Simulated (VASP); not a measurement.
# W3O in VASP: notebook, part 2 of 2

VASP 6.6.1.

### 5 Single point, LDA, collinear spin, ferromagnetic start

Contents of INCAR:

```
SYSTEM = W3O
ALGO = Normal ; DIPOL = 0.5 0.5 0.347
EDIFF = 1E-6 ; ENCUT = 520
GGA_COMPAT = .FALSE. ; IDIPOL = 3
ISIF = 2 ; ISMEAR = 0
ISPIN = 2 ; LASPH = .TRUE.
LCHARG = .FALSE. ; LDIPOL = .TRUE.
LMAXMIX = 4 ; LORBIT = 11
LREAL = .FALSE. ; LWAVE = .FALSE.
MAGMOM = 0 0 0 2 ; NBANDS = 36
NELM = 200 ; NELMDL = -8
PREC = Accurate ; SIGMA = 0.1
```

Contents of KPOINTS:

```
k-points
0
G
  9 9 1
  0 0 0
```

Contents of POSCAR:

```
W3O
1.0
    2.8093052380      0.0000000000      0.0000000000
    0.0000000000      2.8093052380      0.0000000000
    0.0000000000      0.0000000000     20.8572597453
W O
3 1
Direct
    0.5000000000      0.5000000000      0.1917797471
    0.0000000000      0.0000000000      0.2842447870
    0.5000000000      0.5000000000      0.3767158218
    0.5000000000      0.5000000000      0.5363724613
```

Started as:

```
> cat potpaw_LDA.64/W_sv/POTCAR potpaw_LDA.64/O/POTCAR > POTCAR
> mpirun -np 1 vasp_std > vasp.out
```

Run time: 10 min. Hardware: 1 thread of Oxide Virtual Turin-like, shared host; peak memory 0.3 GiB.

It converged, with:

```yaml
Free_energy: -39.3725 eV
Largest_force: 1.337 eV/Å
Band_gap_on_the_k_mesh: zero (filled and empty bands overlap)
Net_moment: 0.00 μB per cell
Valence_electrons_inside_the_program's_atomic_spheres: W 12.01, 12.22, 11.98; O 4.50
```

Forces in eV/Å, atoms in the order of the input:
```
W    0.000  0.000 -0.164
W    0.000  0.000  0.189
W    0.000  0.000  1.311
O    0.000  0.000 -1.337
```

Levels at points of the mesh, in eV from the Fermi level:
Spin up:
| k point | band 20 | band 21 | band 22 | band 23 | band 24 | band 25 | band 26 | band 27 | band 28 | band 29 |
| --- | --- | --- | --- | --- | --- | --- | --- | --- | --- | --- |
| (0.00, 0.00, 0.00) | -1.20 | -0.66 | -0.09 | -0.09 | 0.48 | 0.48 | 0.80 | 1.91 | 1.91 | 1.96 |
Spin down:
```csv
k point,band 20,band 21,band 22,band 23,band 24,band 25,band 26,band 27,band 28,band 29
"(0.00, 0.00, 0.00)",-1.20,-0.66,-0.09,-0.09,0.48,0.48,0.80,1.91,1.91,1.96
```

Caveat: spin-orbit coupling is left out, which moves the levels of the heavy elements.

### 6 Single point, LDA, collinear spin, ferromagnetic start

Contents of INCAR:

```
  PREC = Accurate
  ENCUT = 520
  EDIFF = 1E-6
  ISMEAR = 0
  SIGMA = 0.1
  LREAL = F
  LASPH = T
  NELM = 200
  ALGO = Normal
  ISIF = 2
  LWAVE = F
  LCHARG = T
  ISPIN = 2
  MAGMOM = 0 0 0 2
  LORBIT = 11
  LMAXMIX = 4
  LDIPOL = T
  IDIPOL = 3
  DIPOL = 0.5 0.5 0.331
  LELF = T
  LVHAR = T
  LVACPOTAV = T
  NBANDS = 36
  GGA_COMPAT = F
  NELMDL = -8
```

Contents of KPOINTS:

```
regular mesh
0
Gamma
  9 9 1
```

Edit POSCAR of step 5 so:

```diff
@@ -11,2 +11,2 @@
     0.5000000000      0.5000000000      0.3767158218
-    0.5000000000      0.5000000000      0.5363724613
+    0.5000000000      0.5000000000      0.4721262460
```

Potentials or basis: VASP PAW LDA potentials, release 64 (W_sv, O).

Started as:

```
> cat potpaw_LDA.64/W_sv/POTCAR potpaw_LDA.64/O/POTCAR > POTCAR
> mpirun -np 1 vasp_std > vasp.out
```

OUTCAR:

```text
PREC = Accurate
   ENCUT = 520
   EDIFF = 1E-6
   ISMEAR = 0
   LREAL = F
   LASPH = T
   NELM = 200
   ISIF = 2
   ISPIN = 2
   LORBIT = 11
   NELMDL = -8

 ion  position               nearest neighbor table
   1  0.500  0.500  0.192-   2 2.77   2 2.77   2 2.77   2 2.77
   2  0.000  0.000  0.284-   1 2.77   1 2.77   1 2.77   1 2.77   3 2.77   3 2.77   3 2.77   3 2.77

   3  0.500  0.500  0.377-   4 1.99   2 2.77   2 2.77   2 2.77   2 2.77
   4  0.500  0.500  0.472-   3 1.99

  LATTYP: Found a simple tetragonal cell.
 ALAT       =     2.8093052380
 C/A-ratio  =     7.4243480072

  Lattice vectors:

 A1 = (   2.8093052380,   0.0000000000,   0.0000000000)
 A2 = (   0.0000000000,   2.8093052380,   0.0000000000)
 A3 = (   0.0000000000,   0.0000000000,  20.8572597453)

Analysis of symmetry for initial positions (statically):
=====================================================================
[... 1368 lines left out ...]

  FORCE on cell =-STRESS in cart. coord.  units (eV):
  Direction    XX          YY          ZZ          XY          YZ          ZX
  --------------------------------------------------------------------------------------
  -------------------------------------------------------------------------------------
  Total       -2.2846430     -2.2846430    -12.2562392      0.0000000      0.0000000      0.0000000
  in kB      -22.2368782    -22.2368782   -119.2923804      0.0000000      0.0000000      0.0000000
  external PRESSURE =     -54.5887123 kB  Pullay stress =       0.0000000 kB

 VOLUME and BASIS-vectors are now :
 -----------------------------------------------------------------------------
  energy-cutoff  :      520.00
  volume of cell :      164.61
      direct lattice vectors                 reciprocal lattice vectors
     2.809305238  0.000000000  0.000000000     0.355959896  0.000000000  0.000000000
     0.000000000  2.809305238  0.000000000     0.000000000  0.355959896  0.000000000
     0.000000000  0.000000000 20.857259745     0.000000000  0.000000000  0.047944937

 POSITION                                       TOTAL-FORCE (eV/Angst)
 -----------------------------------------------------------------------------------
      1.40465      1.40465      4.00000         0.000000     -0.000000      0.020110
      0.00000      0.00000      5.92857         0.000000      0.000000     -0.666356
      1.40465      1.40465      7.85726         0.000000     -0.000000      7.389980
      1.40465      1.40465      9.84726         0.000000      0.000000     -6.743734
 -----------------------------------------------------------------------------------
    total drift:                                0.000000      0.000000     -0.000603

  FREE ENERGIE OF THE ION-ELECTRON SYSTEM (eV)
  ---------------------------------------------------
  free  energy   TOTEN  =       -44.6385839391 eV

  energy  without entropy=      -44.6199735991  energy(sigma->0) =      -44.62927877

 vacuum level on the upper side and lower side of the slab         7.779         3.409

 total charge

# of ion       s       p       d       tot
------------------------------------------
    1        2.415   6.171   3.439  12.026
    2        2.422   6.349   3.464  12.235
    3        2.412   6.279   3.354  12.046
    4        1.603   3.106   0.000   4.709
--------------------------------------------------
tot          8.852  21.906  10.257  41.016

 magnetization (x)

# of ion       s       p       d       tot
------------------------------------------
    1        0.000   0.000   0.000   0.000
    2        0.000   0.000   0.000   0.000
    3        0.000   0.000   0.000   0.000
    4        0.000  -0.000   0.000  -0.000
--------------------------------------------------
tot          0.000  -0.000   0.000   0.000
```

OSZICAR:

```text
N       E                     dE             d eps       ncg     rms          rms(c)
DAV:   1     0.529094347509E+03    0.52909E+03   -0.29140E+04  2512   0.126E+03
DAV:   2    -0.232853983628E+02   -0.55238E+03   -0.53308E+03  2528   0.400E+02
DAV:   3    -0.481106059873E+02   -0.24825E+02   -0.23861E+02  2608   0.863E+01
[... 28 lines left out ...]
DAV:  32    -0.446385605481E+02   -0.22291E-04   -0.30188E-06  1904   0.965E-03    0.849E-03
DAV:  33    -0.446385754450E+02   -0.14897E-04   -0.21434E-06  1832   0.104E-02    0.326E-03
DAV:  34    -0.446385811473E+02   -0.57022E-05   -0.72422E-07  1808   0.409E-03    0.521E-03
DAV:  35    -0.446385830287E+02   -0.18814E-05   -0.15820E-07  1632   0.195E-03    0.376E-03
DAV:  36    -0.446385839391E+02   -0.91045E-06   -0.12359E-07  1620   0.189E-03
   1 F= -.44638584E+02 E0= -.44629279E+02  d E =-.186103E-01  mag=     0.0002
```

stdout:

```text
POSCAR found type information on POSCAR W O
 POSCAR found :  2 types and       4 ions
 scaLAPACK will be used
 LDA part: xc-table for (Slater(with rela. corr.)+CA(PZ))
 , standard interpolation
 POSCAR, INCAR and KPOINTS ok, starting setup
 FFT: planning ... GRIDC
 FFT: planning ... GRID_SOFT
 FFT: planning ... GRID
 WAVECAR not read
 entering main loop
 -----------------------------------------------------------------------------
|                                                                             |
|           W    W    AA    RRRRR   N    N  II  N    N   GGGG   !!!           |
|           W    W   A  A   R    R  NN   N  II  NN   N  G    G  !!!           |
|           W    W  A    A  R    R  N N  N  II  N N  N  G       !!!           |
|           W WW W  AAAAAA  RRRRR   N  N N  II  N  N N  G  GGG   !            |
|           WW  WW  A    A  R   R   N   NN  II  N   NN  G    G                |
|           W    W  A    A  R    R  N    N  II  N    N   GGGG   !!!           |
|                                                                             |
|     Did not find any points to average over, which means that no vacuum     |
|     field-free region was found. Please increase the size of  your cell     |
|     in the dimension of the dipole correction to obtain accurate            |
|     workfunction values.                                                    |
|                                                                             |
 -----------------------------------------------------------------------------
```

Run time: 5.4 min. Hardware: 1 thread of Oxide Virtual Turin-like, shared host; peak memory 0.3 GiB.

What came out:

```yaml
Free_energy: -44.6386 eV
Largest_force: 7.390 eV/Å
Band_gap_on_the_k_mesh: zero (filled and empty bands overlap)
Net_moment: 0.00 μB per cell
Valence_electrons_inside_the_program's_atomic_spheres: W 12.03, 12.23, 12.05; O 4.71
```

Forces in eV/Å, atoms in the order of the input:
```
W    0.000  0.000  0.020
W    0.000  0.000 -0.666
W    0.000  0.000  7.390
O    0.000  0.000 -6.744
```

Levels at points of the mesh, in eV from the Fermi level:
Spin up:
```csv
k point,band 21,band 22,band 23,band 24,band 25,band 26,band 27,band 28
"(0.00, 0.00, 0.00)",-0.98,-0.98,-0.76,0.14,0.14,1.76,2.18,2.18
```
Spin down:
```
           k point  band 21  band 22  band 23  band 24  band 25  band 26  band 27  band 28
(0.00, 0.00, 0.00)    -0.98    -0.98    -0.76     0.14     0.14     1.76     2.18     2.18
```

Caveat: spin-orbit coupling is left out, which moves the levels of the heavy elements.

### 7 Overview

| cell | gap on the mesh (eV) | moment (μB) | largest force (eV/Å) |
| --- | --- | --- | --- |
| as given, atomic positions A | none | 0.10 | 0.32 |
| as given, atomic positions B | none | 0.00 | 1.22 |
| as given, atomic positions C | none | 0.35 | 4.73 |
| as given, atomic positions D | none | 0.00 | 1.34 |
| as given, atomic positions E | none | 0.00 | 7.39 |

Alike in all rows: task single point; level LDA; potentials or basis VASP PAW LDA potentials, release 64 (W_sv, O); spin collinear, ferromagnetic start; k mesh 9 × 9 × 1; cutoff (eV) 520; smearing gaussian 0.1 eV.

Caveats: spin-orbit coupling is left out, which moves the levels of the heavy elements.

Total energies depend on the potentials used, so only differences within one code and one set of settings carry meaning.
